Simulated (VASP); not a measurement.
# AlNi3 (Pm-3m) in VASP: further runs

The runs below take AlNi3 through single point, with PBE.

All numbers are computed with VASP 6.6.1; they aren't measurements. Logs are shortened: lines on timing, memory, paths and dates and some standing lists are left out, and cuts for length are marked.

## 1. The cell of the first run

It takes space group Pm-3m (No. 221, cubic). Conventional cell: a = 3.795 Å, b = 3.795 Å, c = 3.795 Å, α = 90.00°, β = 90.00°, γ = 90.00°. Within 3.5 Å of Al (site symmetry m-3m) lie 12 Ni at 2.68 Å. Ni (site symmetry 4/mmm) has 4 Al at 2.68 Å and 8 Ni at 2.68 Å within 3.5 Å.

## 2. Single point, PBE, collinear spin, ferromagnetic start (13.66 Å³/atom)

The input, INCAR:

```
SYSTEM = AlNi3
  ALGO = Normal
  EDIFF = 1E-7
  ENCUT = 520
  GGA = PE
  ISIF = 2
  ISMEAR = -1
  ISPIN = 2
  LASPH = .True.
  LCHARG = .False.
  LMAXMIX = 4
  LORBIT = 11
  LREAL = .False.
  LWAVE = .False.
  MAGMOM = 0 1.5 1.5 1.5
  NBANDS = 28
  NELM = 150
  PREC = Accurate
  SIGMA = 0.03
```

The input, KPOINTS:

```
k-points
0
Gamma
  10 10 10
  0 0 0
```

The input, POSCAR:

```
AlNi3
1.0
    3.7950956590      0.0000000000      0.0000000000
    0.0000000000      3.7950956590      0.0000000000
    0.0000000000      0.0000000000      3.7950956590
Al Ni
1 3
Direct
    0.0000000000      0.0000000000      0.0000000000
    0.0000000000      0.5000000000      0.5000000000
    0.5000000000      0.0000000000      0.5000000000
    0.5000000000      0.5000000000      0.0000000000
```

Potentials or basis: VASP PAW PBE potentials, release 64 (Al, Ni).

Run with:

```sh
cat potpaw_PBE.64/Al/POTCAR potpaw_PBE.64/Ni/POTCAR > POTCAR
mpirun -np 1 vasp_std > vasp.out
```

OUTCAR:

```text
SYSTEM = AlNi3
   EDIFF = 1E-7
   ENCUT = 520
   GGA = PE
   ISIF = 2
   ISMEAR = -1
   ISPIN = 2
   LASPH = .True.
   LORBIT = 11
   LREAL = .False.
   NELM = 150
   PREC = Accurate

 ion  position               nearest neighbor table
   1  0.000  0.000  0.000-   2 2.68   3 2.68   4 2.68   2 2.68   3 2.68   2 2.68   4 2.68   2 2.68
                             3 2.68   4 2.68   3 2.68   4 2.68
   2  0.000  0.500  0.500-   1 2.68   3 2.68   4 2.68   1 2.68   4 2.68   1 2.68   3 2.68   1 2.68
                             3 2.68   4 2.68   4 2.68   3 2.68
   3  0.500  0.000  0.500-   1 2.68   2 2.68   4 2.68   1 2.68   4 2.68   2 2.68   4 2.68   4 2.68
                             1 2.68   2 2.68   1 2.68   2 2.68
   4  0.500  0.500  0.000-   1 2.68   2 2.68   3 2.68   2 2.68   3 2.68   1 2.68   3 2.68   3 2.68
                             1 2.68   2 2.68   2 2.68   1 2.68

  LATTYP: Found a simple cubic cell.
 ALAT       =     3.7950956590

  Lattice vectors:

 A1 = (   3.7950956590,   0.0000000000,   0.0000000000)
 A2 = (   0.0000000000,   3.7950956590,   0.0000000000)
 A3 = (   0.0000000000,   0.0000000000,   3.7950956590)

Analysis of symmetry for initial positions (statically):
=====================================================================
 Subroutine PRICEL returns:
 Original cell was already a primitive cell.

 Routine SETGRP: Setting up the symmetry group for a
 simple cubic supercell.

 Subroutine GETGRP returns: Found 48 space group operations
 (whereof 48 operations were pure point group operations)
 out of a pool of 48 trial point group operations.

The static configuration has the point symmetry O_h .

Analysis of symmetry for dynamics (positions and initial velocities):
=====================================================================
 Subroutine PRICEL returns:
 Original cell was already a primitive cell.

 Routine SETGRP: Setting up the symmetry group for a
 simple cubic supercell.

 Subroutine GETGRP returns: Found 48 space group operations
 (whereof 48 operations were pure point group operations)
 out of a pool of 48 trial point group operations.

The dynamic configuration has the point symmetry O_h .

Analysis of structural, dynamic, and magnetic symmetry:
=====================================================================
 Subroutine PRICEL returns:
 Original cell was already a primitive cell.

 Routine SETGRP: Setting up the symmetry group for a
 simple cubic supercell.

 Subroutine GETGRP returns: Found 48 space group operations
 (whereof 48 operations were pure point group operations)
 out of a pool of 48 trial point group operations.

The overall configuration has the point symmetry O_h .

 Subroutine INISYM returns: Found 48 space group operations
 (whereof 48 operations are pure point group operations),
 and found     1 'primitive' translations

----------------------------------------------------------------------------------------

                                     Primitive cell

  volume of cell :      54.6598

  direct lattice vectors                    reciprocal lattice vectors
     3.795095659  0.000000000  0.000000000     0.263497969  0.000000000  0.000000000
     0.000000000  3.795095659  0.000000000     0.000000000  0.263497969  0.000000000
     0.000000000  0.000000000  3.795095659     0.000000000  0.000000000  0.263497969

  length of vectors
     3.795095659  3.795095659  3.795095659     0.263497969  0.263497969  0.263497969

  position of ions in fractional coordinates (direct lattice)
     0.000000000  0.000000000  0.000000000
     0.000000000  0.500000000  0.500000000
     0.500000000  0.000000000  0.500000000
     0.500000000  0.500000000  0.000000000

  ion indices of the primitive-cell ions
   primitive index   ion index
                 1           1
                 2           2
                 3           3
                 4           4

----------------------------------------------------------------------------------------

 KPOINTS: k-points

Automatic generation of k-mesh.
 Grid dimensions read from file:
 generate k-points for:   10   10   10

 Generating k-lattice:

  Cartesian coordinates                     Fractional coordinates (reciprocal lattice)
     0.026349797  0.000000000  0.000000000     0.100000000  0.000000000  0.000000000
     0.000000000  0.026349797  0.000000000     0.000000000  0.100000000  0.000000000
     0.000000000  0.000000000  0.026349797     0.000000000  0.000000000  0.100000000

  Length of vectors
     0.026349797  0.026349797  0.026349797

  Shift w.r.t. Gamma in fractional coordinates (k-lattice)
     0.000000000  0.000000000  0.000000000

 Subroutine IBZKPT returns following result:
 ===========================================

 Found     56 irreducible k-points:

 Following reciprocal coordinates:
            Coordinates               Weight
  0.000000  0.000000  0.000000      1.000000
  0.100000  0.000000  0.000000      6.000000
  0.200000  0.000000  0.000000      6.000000
  0.300000  0.000000  0.000000      6.000000
  0.400000  0.000000  0.000000      6.000000
  0.500000  0.000000  0.000000      3.000000
[... 16 lines left out ...]
  0.200000  0.100000  0.100000     24.000000
  0.300000  0.100000  0.100000     24.000000
 [... further k-points ...]
   k-points           NKPTS =     56   k-points in BZ     NKDIM =     56   number of bands    NBANDS=     28
   number of dos      NEDOS =    301   number of ions     NIONS =      4
   total plane-waves  NPLWV =  21952
   dimension x,y,z NGX =    28 NGY =   28 NGZ =   28
   dimension x,y,z NGXF=    56 NGYF=   56 NGZF=   56
   ions per type =               1   3
   NGX,Y,Z   is equivalent  to a cutoff of  12.27, 12.27, 12.27 a.u.
   NGXF,Y,Z  is equivalent  to a cutoff of  24.53, 24.53, 24.53 a.u.
 SYSTEM =  AlNi3
   PREC   = accura    normal or accurate (medium, high low for compatibility)
   ISTART =      0    job   : 0-new  1-cont  2-samecut
   ICHARG =      2    charge: 1-file 2-atom 10-const
   ISPIN  =      2    spin polarized calculation?
   LNONCOLLINEAR =      F non collinear calculations
   LSORBIT =      F    spin-orbit coupling
   LASPH  =      T    aspherical Exc in radial PAW
   ENCUT  =  520.0 eV  38.22 Ry    6.18 a.u.   7.06  7.06  7.06*2*pi/ulx,y,z
   NELM   =    150;   NELMIN=  2; NELMDL= -5     # of ELM steps
   EDIFF  = 0.1E-06   stopping-criterion for ELM
   LREAL  =      F    real-space projection
   EDIFFG = 0.1E-05   stopping-criterion for IOM
   NSW    =      0    number of steps for IOM
   IBRION =     -1    ionic relax: 0-MD 1-quasi-New 2-CG
   NFREE  =      0    steps in history (QN), initial steepest desc. (CG)
   ISIF   =      2    stress and relaxation
   ISYM   =      2    0-nonsym 1-usesym 2-fastsym
   POTIM  = 0.5000    time-step for ionic-motion
   TEBEG  =    0.0;   TEEND  =   0.0 temperature during run
   PSTRESS=    0.0 pullay stress
   NELECT =      33.0000    total number of electrons
   NUPDOWN=      -1.0000    fix difference up-down
   EMIN   =  10.00;   EMAX   =-10.00  energy-range for DOS
   EFERMI =   0.00;   METHOD = LEGACY
   ISMEAR =    -1;   SIGMA  =   0.03  broadening in eV -4-tet -1-fermi 0-gaus
   EFERMI_NEDOS =   21; number of points for ismear=-14 and -15
   IALGO  =     38    algorithm
   IMIX   =      4    mixing-type and parameters
     AMIX     =   0.40;   BMIX     =  1.00
     AMIX_MAG =   1.60;   BMIX_MAG =  1.00
  volume/ion in A,a.u.               =      13.66        92.22
  Fermi-wavevector in a.u.,A,eV,Ry     =   1.383641  2.614702 26.047842  1.914462
  Thomas-Fermi vector in A             =   2.508220
   LORBIT       =     11    0 simple, 1 ext, 2 COOP (PROOUT), +10 PAW based schemes
   GGA     = PE    functional components
   LHFCALC =     F    Hartree Fock is set to
   AEXX    =    0.0000 exact exchange contribution
   IVDW    =     0    specifies the selected vdW correction
   LEPSILON=     F    determine dielectric tensor
   LRPA    =     F    only Hartree local field effects (RPA)
 spin polarized calculation
  energy-cutoff  :      520.00
  volume of cell :       54.66
 maximum number of plane-waves:      1492
   NGX = 15   NGY = 15   NGZ = 15

 number of electron      33.0000042 magnetization       0.7701742

 Free energy of the ion-electron system (eV)
  ---------------------------------------------------
  ext. energy  EPLUGINS =         0.00000000
  ---------------------------------------------------
  free energy    TOTEN  =       -21.15179336 eV

  energy without entropy =      -21.13901453  energy(sigma->0) =      -21.14540394

 E-fermi :   7.1757     XC(G=0): -11.6929

 val. band max:        7.1733410610   @ k =   0.0000   0.0000   0.0000
 cond. band min:       7.1886995048   @ k =   0.5000   0.4000   0.3000
 fundamental gap:      0.0153584438
 Fermi energy:         7.1757445999

 spin component 1

 k-point     1 :       0.0000    0.0000    0.0000
  band No.  band energies     occupation
      1      -1.5669      1.00000
      2       3.8112      1.00000
      3       4.3596      1.00000
      4       4.3596      1.00000
      5       4.6005      1.00000
      6       4.6005      1.00000
[... 20 lines left out ...]
     27      19.4740      0.00000
     28      19.4740      0.00000

 k-point     2 :       0.1000    0.0000    0.0000
  band No.  band energies     occupation
      1      -1.4611      1.00000
      2       3.8323      1.00000
      3       4.2888      1.00000
      4       4.4201      1.00000
      5       4.6143      1.00000
      6       4.6143      1.00000
[... 20 lines left out ...]
     27      18.9445      0.00000
     28      18.9445      0.00000

 k-point     3 :       0.2000    0.0000    0.0000
  band No.  band energies     occupation
      1      -1.1467      1.00000
      2       3.7132      1.00000
      3       4.1699      1.00000
      4       4.5913      1.00000
      5       4.6532      1.00000
      6       4.6532      1.00000
[... 616 lines left out ...]
      3       4.1942      1.00000
      4       4.5096      1.00000
      5       4.5837      1.00000
      6       4.7210      1.00000
[... 20 lines left out ...]
     27      18.8793      0.00000
     28      19.7000      0.00000

 k-point    24 :       0.3000    0.1000    0.1000
  band No.  band energies     occupation
      1      -0.4346      1.00000
      2       3.1837      1.00000
      3       4.2925      1.00000
      4       4.6131      1.00000
      5       4.7005      1.00000
      6       4.8302      1.00000
[... 20 lines left out ...]
     27      18.0771      0.00000
     28      20.1186      0.00000

 [... further k-points ...]

 spin component 2

 k-point     1 :       0.0000    0.0000    0.0000
  band No.  band energies     occupation
      1      -1.6089      1.00000
      2       3.8969      1.00000
      3       4.5323      1.00000
      4       4.5323      1.00000
      5       4.9257      1.00000
      6       4.9257      1.00000
[... 20 lines left out ...]
     27      19.4632      0.00000
     28      19.4632      0.00000

 k-point     2 :       0.1000    0.0000    0.0000
  band No.  band energies     occupation
      1      -1.5031      1.00000
      2       3.9153      1.00000
      3       4.4457      1.00000
      4       4.5951      1.00000
      5       4.9331      1.00000
      6       4.9331      1.00000
[... 20 lines left out ...]
     27      18.9326      0.00000
     28      18.9326      0.00000

 k-point     3 :       0.2000    0.0000    0.0000
  band No.  band energies     occupation
      1      -1.1889      1.00000
      2       3.7728      1.00000
      3       4.2924      1.00000
      4       4.7731      1.00000
      5       4.9512      1.00000
      6       4.9512      1.00000
[... 616 lines left out ...]
      3       4.3121      1.00000
      4       4.6663      1.00000
      5       4.8513      1.00000
      6       5.0297      1.00000
[... 20 lines left out ...]
     27      18.8746      0.00000
     28      19.6969      0.00000

 k-point    24 :       0.3000    0.1000    0.1000
  band No.  band energies     occupation
      1      -0.4768      1.00000
      2       3.1963      1.00000
      3       4.4090      1.00000
      4       4.8393      1.00000
      5       4.8734      1.00000
      6       5.1067      1.00000
[... 20 lines left out ...]
     27      18.0834      0.00000
     28      20.1121      0.00000

 [... further k-points ...]

------------------------ aborting loop because EDIFF is reached ----------------------------------------

  FORCE on cell =-STRESS in cart. coord.  units (eV):
  Direction    XX          YY          ZZ          XY          YZ          ZX
  --------------------------------------------------------------------------------------
  -------------------------------------------------------------------------------------
  Total       -7.3916467     -7.3916467     -7.3916467      0.0000000      0.0000000     -0.0000000
  in kB     -216.6624265   -216.6624265   -216.6624265      0.0000000      0.0000000     -0.0000000
  external PRESSURE =    -216.6624265 kB  Pullay stress =       0.0000000 kB

 VOLUME and BASIS-vectors are now :
 -----------------------------------------------------------------------------
  energy-cutoff  :      520.00
  volume of cell :       54.66
      direct lattice vectors                 reciprocal lattice vectors
     3.795095659  0.000000000  0.000000000     0.263497969  0.000000000  0.000000000
     0.000000000  3.795095659  0.000000000     0.000000000  0.263497969  0.000000000
     0.000000000  0.000000000  3.795095659     0.000000000  0.000000000  0.263497969

 POSITION                                       TOTAL-FORCE (eV/Angst)
 -----------------------------------------------------------------------------------
      0.00000      0.00000      0.00000         0.000000      0.000000      0.000000
      0.00000      1.89755      1.89755         0.000000      0.000000      0.000000
      1.89755      0.00000      1.89755         0.000000      0.000000      0.000000
      1.89755      1.89755      0.00000         0.000000      0.000000      0.000000
 -----------------------------------------------------------------------------------
    total drift:                                0.000000      0.000000      0.000000

  FREE ENERGIE OF THE ION-ELECTRON SYSTEM (eV)
  ---------------------------------------------------
  free  energy   TOTEN  =       -21.1517933552 eV

  energy  without entropy=      -21.1390145343  energy(sigma->0) =      -21.14540394

 total charge

# of ion       s       p       d       tot
------------------------------------------
    1        0.396   0.322   0.000   0.718
    2        0.420   0.367   8.318   9.105
    3        0.420   0.367   8.318   9.105
    4        0.420   0.367   8.318   9.105
--------------------------------------------------
tot          1.655   1.423  24.954  28.032

 magnetization (x)

# of ion       s       p       d       tot
------------------------------------------
    1       -0.001  -0.009   0.000  -0.010
    2       -0.004  -0.010   0.300   0.286
    3       -0.004  -0.010   0.300   0.286
    4       -0.004  -0.010   0.300   0.286
--------------------------------------------------
tot         -0.012  -0.039   0.900   0.849
```

Wall time 1.7 min (1 thread of Intel Xeon 8481C, shared host); peak memory 0.26 GiB.

What came out:

```yaml
Free_energy: -21.1518 eV
Pressure: -21.7 GPa
Net_moment: 0.77 μB per cell
Site_moments: Al -0.01; Ni +0.29 μB
Valence_electrons_inside_the_program's_atomic_spheres: Al 0.72; Ni 9.11
```

Caveat: the cell stands under tension.

(Continued in part 2 of 2.)
